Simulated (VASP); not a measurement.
Here is a VASP 6.6.1 calculation.

INCAR

```
SYSTEM = GdBe3P
ALGO = Normal ; EDIFF = 1E-6
ENCUT = 520 ; GGA = PE
ISIF = 2 ; ISMEAR = 0
ISPIN = 2 ; LASPH = .TRUE.
LCHARG = .FALSE. ; LMAXMIX = 6
LORBIT = 11 ; LREAL = .FALSE.
LWAVE = .FALSE. ; MAGMOM = 7.83 0.16 0.16 0.16 0
NBANDS = 26 ; NELM = 150
PREC = Accurate ; SIGMA = 0.1
```

File KPOINTS:

```
k-points
0
G
  8 8 8
  0 0 0
```

Contents of POSCAR:

```
GdBe3P
1.0
    4.8585378869      0.0000000000      0.0000000000
    0.0000000000      4.8585378869      0.0000000000
    0.0000000000      0.0000000000      4.8585378869
Gd Be P
1 3 1
Direct
    0.5000000000      0.5000000000      0.5000000000
    0.5000000000      0.5000000000      0.0000000000
    0.0000000000      0.5000000000      0.5000000000
    0.5000000000      0.0000000000      0.5000000000
    0.0000000000      0.0000000000      0.0000000000
```

Potentials or basis: VASP PAW PBE potentials, release 64 (Gd, Be, P).

Launch:

```console
$ cat potpaw_PBE.64/Gd/POTCAR potpaw_PBE.64/Be/POTCAR potpaw_PBE.64/P/POTCAR > POTCAR
$ mpirun -np 1 vasp_std > vasp.out
```

Predict the site moments.

Gd +7.17; Be +0.10; P -0.05 μB.

Estimate the net moment.

8.11 μB per cell.

Caveat: a cell with one magnetic atom can't hold antiferromagnetic order, which such compounds often take. The state reached can hang on the start; a lower one may exist.

Time and hardware: the PBE single point behind this (5 atoms in its input) took 5.5 min of wall time on one MPI rank of Intel Xeon Platinum 8488C (Sapphire Rapids). The host was shared, so the time is rough.
